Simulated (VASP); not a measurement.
# Si (P1) in VASP: single point with PBE

Aim: the single point of Si with PBE.

Program: VASP 6.6.1. These are calculated values, not measurements. Logs are shortened: lines on timing, memory, paths and dates and some standing lists are left out, and cuts for length are marked.

**1. The cell of the first run**

The typed cell holds 16 atoms: a = 7.805 Å, b = 7.805 Å, c = 7.805 Å, α = 60.00°, β = 60.00°, γ = 60.00°.

**2. Single point, PBE**

Input file INCAR:

```
PREC = Accurate ; ENCUT = 400
EDIFF = 1E-6 ; ISMEAR = -1
SIGMA = 0.24 ; LREAL = F
LASPH = T ; NELM = 120
ALGO = Normal ; ISIF = 2
LWAVE = F ; LCHARG = F
GGA = PE ; NBANDS = 46
GGA_COMPAT = F
```

Input file KPOINTS:

```
regular mesh
0
Gamma
  2 2 2
```

Input file POSCAR:

```
Si
1.0
    0.0000000000      5.5190320000      5.5190320000
    5.5190320000      0.0000000000      5.5190320000
    5.5190320000      5.5190320000      0.0000000000
Si
16
Direct
    0.0122394652     -0.0311195876     -0.0105000297
    0.2003249845      0.0900701427      0.0730744087
    0.0124206564      0.0186355143      0.4861631532
    0.1011228056      0.1502980958      0.6173002802
    0.0911844686      0.4708343782     -0.0870895476
    0.0477891775      0.6679703977      0.0506882366
   -0.0345078630      0.4690587045      0.4444167021
    0.0946089822      0.6718841275      0.5009483547
    0.5675904760      0.0209909999     -0.1014580093
    0.6453305580      0.1622385955      0.0082985567
    0.4241232883      0.0769247216      0.4705082341
    0.6538646632      0.1236811093      0.5178263145
    0.4608688625      0.5545447100      0.0400341944
    0.6918785758      0.6348758261      0.1097837447
    0.4837261317      0.5208522074      0.4717493937
    0.5976229165      0.6563469826      0.6092553912
```

Potentials or basis: VASP PAW PBE potentials, release 64 (Si).

Command:

```console
$ cat potpaw_PBE.64/Si/POTCAR > POTCAR
$ mpirun -np 1 vasp_std > vasp.out
```

OUTCAR:

```text
PREC = Accurate
   ENCUT = 400
   EDIFF = 1E-6
   ISMEAR = -1
   LREAL = F
   LASPH = T
   NELM = 120
   ISIF = 2
   GGA = PE

 ion  position               nearest neighbor table
   1  0.012  0.969  0.989-   6 2.04   4 2.40  10 2.45   2 2.54
   2  0.200  0.090  0.073-   9 2.38   5 2.44   1 2.54   3 2.67
   3  0.012  0.019  0.486-   4 2.25   8 2.40  12 2.40   2 2.67
   4  0.101  0.150  0.617-  11 2.08   7 2.14   3 2.25   1 2.40
   5  0.091  0.471  0.913-   6 2.10   2 2.44  14 2.63   8 2.78
   6  0.048  0.668  0.051-   1 2.04   5 2.10   7 2.55  14 2.70  13 2.85
   7  0.965  0.469  0.444-   4 2.14  16 2.45   8 2.54   6 2.55
   8  0.095  0.672  0.501-   3 2.40   7 2.54  15 2.58   5 2.78
   9  0.568  0.021  0.899-  10 2.11   2 2.38  12 2.47  14 2.54
  10  0.645  0.162  0.008-   9 2.11   1 2.45  13 2.74  11 2.99
  11  0.424  0.077  0.471-   4 2.08  12 2.22  16 2.69  10 2.99
  12  0.654  0.124  0.518-  11 2.22   3 2.40   9 2.47  15 2.60
  13  0.461  0.555  0.040-  14 2.53  10 2.74  16 2.77   6 2.85
  14  0.692  0.635  0.110-  15 2.40  13 2.53   9 2.54   5 2.63   6 2.70
  15  0.484  0.521  0.472-  14 2.40  16 2.47   8 2.58  12 2.60
  16  0.598  0.656  0.609-   7 2.45  15 2.47  11 2.69  13 2.77

  LATTYP: Found a face centered cubic cell.
 ALAT       =    11.0380640000

  Lattice vectors:

 A1 = (   0.0000000000,   5.5190320000,   5.5190320000)
 A2 = (   5.5190320000,   0.0000000000,   5.5190320000)
 A3 = (   5.5190320000,   5.5190320000,   0.0000000000)

Analysis of symmetry for initial positions (statically):
=====================================================================
 Subroutine PRICEL returns:
 Original cell was already a primitive cell.

 Routine SETGRP: Setting up the symmetry group for a
 face centered cubic supercell.

 Subroutine GETGRP returns: Found  1 space group operations
 (whereof  1 operations were pure point group operations)
 out of a pool of 48 trial point group operations.

The static configuration has the point symmetry C_1 .

Analysis of symmetry for dynamics (positions and initial velocities):
=====================================================================
 Subroutine PRICEL returns:
 Original cell was already a primitive cell.

 Routine SETGRP: Setting up the symmetry group for a
 face centered cubic supercell.

 Subroutine GETGRP returns: Found  1 space group operations
 (whereof  1 operations were pure point group operations)
 out of a pool of 48 trial point group operations.

The dynamic configuration has the point symmetry C_1 .

 Subroutine INISYM returns: Found  1 space group operations
 (whereof  1 operations are pure point group operations),
 and found     1 'primitive' translations

----------------------------------------------------------------------------------------

                                     Primitive cell

  volume of cell :     336.2163

  direct lattice vectors                    reciprocal lattice vectors
     0.000000000  5.519032000  5.519032000    -0.090595597  0.090595597  0.090595597
     5.519032000  0.000000000  5.519032000     0.090595597 -0.090595597  0.090595597
     5.519032000  5.519032000  0.000000000     0.090595597  0.090595597 -0.090595597

  length of vectors
     7.805089906  7.805089906  7.805089906     0.156916177  0.156916177  0.156916177

  position of ions in fractional coordinates (direct lattice)
     0.012239465  0.968880412  0.989499970
     0.200324984  0.090070143  0.073074409
     0.012420656  0.018635514  0.486163153
     0.101122806  0.150298096  0.617300280
     0.091184469  0.470834378  0.912910452
     0.047789178  0.667970398  0.050688237
[... 8 lines left out ...]
     0.483726132  0.520852207  0.471749394
     0.597622917  0.656346983  0.609255391

  ion indices of the primitive-cell ions
   primitive index   ion index
                 1           1
                 2           2
                 3           3
                 4           4
                 5           5
                 6           6
[... 8 lines left out ...]
                15          15
                16          16

----------------------------------------------------------------------------------------

 KPOINTS: regular mesh

Automatic generation of k-mesh.
 Grid dimensions read from file:
 generate k-points for:    2    2    2

 Generating k-lattice:

  Cartesian coordinates                     Fractional coordinates (reciprocal lattice)
    -0.045297799  0.045297799  0.045297799     0.500000000  0.000000000  0.000000000
     0.045297799 -0.045297799  0.045297799     0.000000000  0.500000000  0.000000000
     0.045297799  0.045297799 -0.045297799     0.000000000  0.000000000  0.500000000

  Length of vectors
     0.078458089  0.078458089  0.078458089

  Shift w.r.t. Gamma in fractional coordinates (k-lattice)
     0.000000000  0.000000000  0.000000000

 Subroutine IBZKPT returns following result:
 ===========================================

 Found      8 irreducible k-points:

 Following reciprocal coordinates:
            Coordinates               Weight
  0.000000  0.000000  0.000000      1.000000
  0.500000  0.000000  0.000000      1.000000
  0.000000  0.500000  0.000000      1.000000
  0.000000  0.000000  0.500000      1.000000
  0.500000  0.500000  0.500000      1.000000
  0.500000  0.500000  0.000000      1.000000
  0.000000  0.500000  0.500000      1.000000
  0.500000  0.000000  0.500000      1.000000
   k-points           NKPTS =      8   k-points in BZ     NKDIM =      8   number of bands    NBANDS=     46
   number of dos      NEDOS =    301   number of ions     NIONS =     16
   total plane-waves  NPLWV = 157464
   dimension x,y,z NGX =    54 NGY =   54 NGZ =   54
   dimension x,y,z NGXF=   108 NGYF=  108 NGZF=  108
   ions per type =              16
   NGX,Y,Z   is equivalent  to a cutoff of  11.50, 11.50, 11.50 a.u.
   NGXF,Y,Z  is equivalent  to a cutoff of  23.00, 23.00, 23.00 a.u.
 SYSTEM =  unknown system
   PREC   = accura    normal or accurate (medium, high low for compatibility)
   ISTART =      0    job   : 0-new  1-cont  2-samecut
   ICHARG =      2    charge: 1-file 2-atom 10-const
   ISPIN  =      1    spin polarized calculation?
   LNONCOLLINEAR =      F non collinear calculations
   LSORBIT =      F    spin-orbit coupling
   LASPH  =      T    aspherical Exc in radial PAW
   ENCUT  =  400.0 eV  29.40 Ry    5.42 a.u.  12.73 12.73 12.73*2*pi/ulx,y,z
   NELM   =    120;   NELMIN=  2; NELMDL= -5     # of ELM steps
   EDIFF  = 0.1E-05   stopping-criterion for ELM
   LREAL  =      F    real-space projection
   EDIFFG = 0.1E-04   stopping-criterion for IOM
   NSW    =      0    number of steps for IOM
   IBRION =     -1    ionic relax: 0-MD 1-quasi-New 2-CG
   NFREE  =      0    steps in history (QN), initial steepest desc. (CG)
   ISIF   =      2    stress and relaxation
   ISYM   =      2    0-nonsym 1-usesym 2-fastsym
   POTIM  = 0.5000    time-step for ionic-motion
   TEBEG  =    0.0;   TEEND  =   0.0 temperature during run
   PSTRESS=    0.0 pullay stress
   NELECT =      64.0000    total number of electrons
   NUPDOWN=      -1.0000    fix difference up-down
   EMIN   =  10.00;   EMAX   =-10.00  energy-range for DOS
   EFERMI =   0.00;   METHOD = LEGACY
   ISMEAR =    -1;   SIGMA  =   0.24  broadening in eV -4-tet -1-fermi 0-gaus
   EFERMI_NEDOS =   21; number of points for ismear=-14 and -15
   IALGO  =     38    algorithm
   IMIX   =      4    mixing-type and parameters
     AMIX     =   0.40;   BMIX     =  1.00
     AMIX_MAG =   1.60;   BMIX_MAG =  1.00
  volume/ion in A,a.u.               =      21.01       141.81
  Fermi-wavevector in a.u.,A,eV,Ry     =   0.941735  1.779621 12.066521  0.886864
  Thomas-Fermi vector in A             =   2.069275
   LORBIT       =      0    0 simple, 1 ext, 2 COOP (PROOUT), +10 PAW based schemes
   GGA     = PE    functional components
   LHFCALC =     F    Hartree Fock is set to
   AEXX    =    0.0000 exact exchange contribution
   IVDW    =     0    specifies the selected vdW correction
   LEPSILON=     F    determine dielectric tensor
   LRPA    =     F    only Hartree local field effects (RPA)
 non-spin polarized calculation
  energy-cutoff  :      400.00
  volume of cell :      336.22
 maximum number of plane-waves:      6183
 NGX is ok and might be reduce to    54

 number of electron      64.0000002 magnetization

 Free energy of the ion-electron system (eV)
  ---------------------------------------------------
  ext. energy  EPLUGINS =         0.00000000
  ---------------------------------------------------
  free energy    TOTEN  =       -76.68104191 eV

  energy without entropy =      -75.41056239  energy(sigma->0) =      -76.04580215

 E-fermi :   5.5166     XC(G=0):  -9.3363

 val. band max:        5.5142169228   @ k =   0.0000   0.0000   0.5000
 cond. band min:       5.5393565072   @ k =   0.5000   0.5000   0.5000
 fundamental gap:      0.0251395844
 Fermi energy:         5.5166079460

 k-point     1 :       0.0000    0.0000    0.0000
  band No.  band energies     occupation
      1      -6.5864      2.00000
      2      -4.9104      2.00000
      3      -4.4113      2.00000
      4      -4.0545      2.00000
      5      -3.4879      2.00000
      6      -3.0659      2.00000
[... 36 lines left out ...]
     43       7.2447      0.00149
     44       7.4473      0.00064

 k-point     2 :       0.5000    0.0000    0.0000
  band No.  band energies     occupation
      1      -6.1674      2.00000
      2      -5.4184      2.00000
      3      -4.7168      2.00000
      4      -4.1276      2.00000
      5      -3.8771      2.00000
      6      -3.4007      2.00000
[... 36 lines left out ...]
     43       8.3687      0.00001
     44       8.8514      0.00000

 k-point     3 :       0.0000    0.5000    0.0000
  band No.  band energies     occupation
      1      -6.0874      2.00000
      2      -5.6550      2.00000
      3      -4.4677      2.00000
      4      -4.1227      2.00000
      5      -3.7082      2.00000
      6      -3.5457      2.00000
[... 224 lines left out ...]
     43       9.1581      0.00000
     44       9.2104      0.00000

 k-point     8 :       0.5000    0.0000    0.5000
  band No.  band energies     occupation
      1      -5.8753      2.00000
      2      -5.5299      2.00000
      3      -5.0044      2.00000
      4      -4.3823      2.00000
      5      -4.1451      2.00000
      6      -3.6401      2.00000
[... 36 lines left out ...]
     43       8.8613      0.00000
     44       8.9419      0.00000
 [bands above 44 left out]

------------------------ aborting loop because EDIFF is reached ----------------------------------------

  FORCE on cell =-STRESS in cart. coord.  units (eV):
  Direction    XX          YY          ZZ          XY          YZ          ZX
  --------------------------------------------------------------------------------------
  -------------------------------------------------------------------------------------
  Total        1.5423131     -4.8340822      1.6356629     -1.6805267      5.7440309      8.1602669
  in kB        7.3496116    -23.0359369      7.7944533     -8.0082433     27.3721316     38.8862635
  external PRESSURE =      -2.6306240 kB  Pullay stress =       0.0000000 kB

 VOLUME and BASIS-vectors are now :
 -----------------------------------------------------------------------------
  energy-cutoff  :      400.00
  volume of cell :      336.22
      direct lattice vectors                 reciprocal lattice vectors
     0.000000000  5.519032000  5.519032000    -0.090595597  0.090595597  0.090595597
     5.519032000  0.000000000  5.519032000     0.090595597 -0.090595597  0.090595597
     5.519032000  5.519032000  0.000000000     0.090595597  0.090595597 -0.090595597

 POSITION                                       TOTAL-FORCE (eV/Angst)
 -----------------------------------------------------------------------------------
     10.80836      5.52863      5.41483         3.579699     -1.426655      3.545887
      0.90040      1.50890      1.60270         0.923152     -0.233394     -0.716320
      2.78600      2.75170      0.17140        -2.403816     -1.830378     -0.652365
      4.23640      3.96500      1.38760         1.575542      0.849203     -3.171729
      7.63693      5.54163      3.10180        -2.662632     -2.089175     -1.451852
      3.96630      0.54350      3.95030        -0.294417      3.400602     -2.344413
[... 8 lines left out ...]
      5.47820      5.27330      5.54430        -0.116959      0.032911     -0.165946
      6.98490      6.66080      6.92070         0.344044     -0.224161     -0.779410
 -----------------------------------------------------------------------------------
    total drift:                               -0.000048      0.000084     -0.000063

  FREE ENERGIE OF THE ION-ELECTRON SYSTEM (eV)
  ---------------------------------------------------
  free  energy   TOTEN  =       -76.6810419068 eV

  energy  without entropy=      -75.4105623945  energy(sigma->0) =      -76.04580215
```

It took 3 min on 1 thread of Intel Xeon 8481C, shared host; peak memory 0.4 GiB.

What came out:

* Free energy: -76.6810 eV
* Pressure: -0.3 GPa
* Largest force: 5.246 eV/Å
* Band gap on the k mesh: zero (bands 32 and 33 overlap by 0.24 eV)

Forces in eV/Å, atoms in the order of the input:
```
Si   3.580 -1.427  3.546
Si   0.923 -0.233 -0.716
Si  -2.404 -1.830 -0.652
Si   1.576  0.849 -3.172
Si  -2.663 -2.089 -1.452
Si  -0.294  3.401 -2.344
Si   2.331 -2.688  2.351
Si  -0.261  2.017  0.042
Si  -2.423 -1.072 -2.381
Si   3.601  1.970  1.908
Si  -4.592  1.515  2.035
Si   2.364  1.050  1.401
Si  -1.536 -0.418  0.081
Si  -0.430 -0.854  0.299
Si  -0.117  0.033 -0.166
Si   0.344 -0.224 -0.779
```

Stress tensor (GPa, compression positive):
```
 0.73 -0.80  3.89
-0.80 -2.30  2.74
 3.89  2.74  0.78
```

Levels at points of the mesh, in eV from the Fermi level:
| k point | band 28 | band 29 | band 30 | band 31 | band 32 | band 33 | band 34 | band 35 | band 36 | band 37 |
| --- | --- | --- | --- | --- | --- | --- | --- | --- | --- | --- |
| (0.00, 0.00, 0.00) | -0.76 | -0.61 | -0.45 | -0.26 | -0.20 | 0.07 | 0.22 | 0.43 | 0.55 | 0.62 |
| (0.50, 0.00, 0.00) | -1.34 | -1.17 | -0.71 | -0.44 | 0.24 | 0.36 | 0.50 | 0.71 | 0.85 | 1.19 |
| (0.00, 0.50, 0.00) | -1.33 | -1.17 | -0.69 | -0.42 | -0.34 | 0.00 | 0.52 | 0.59 | 0.94 | 1.30 |
| (0.00, 0.00, 0.50) | -1.67 | -0.90 | -0.70 | -0.54 | -0.27 | 0.00 | 0.19 | 0.38 | 0.81 | 0.92 |
| (0.50, 0.50, 0.50) | -1.55 | -0.82 | -0.50 | -0.10 | 0.02 | 0.37 | 0.61 | 0.64 | 0.96 | 1.19 |
| (0.50, 0.50, 0.00) | -1.48 | -1.27 | -0.85 | -0.70 | -0.54 | 0.60 | 1.05 | 1.20 | 1.49 | 1.52 |
| (0.00, 0.50, 0.50) | -1.32 | -1.02 | -0.86 | -0.68 | -0.20 | 0.05 | 0.50 | 0.68 | 1.37 | 1.56 |
| (0.50, 0.00, 0.50) | -1.51 | -1.30 | -0.87 | -0.70 | -0.40 | 0.45 | 0.77 | 1.24 | 1.52 | 1.57 |

Caveat: the k points lie up to 0.49 Å⁻¹ apart; semilocal functionals underestimate gaps, and a narrow one can read as zero; forces of over 1 eV/Å act on the atoms, so gaps and moduli don't describe the material at rest.

The gap in the log of VASP goes by the Fermi energy; the results here count the filled bands.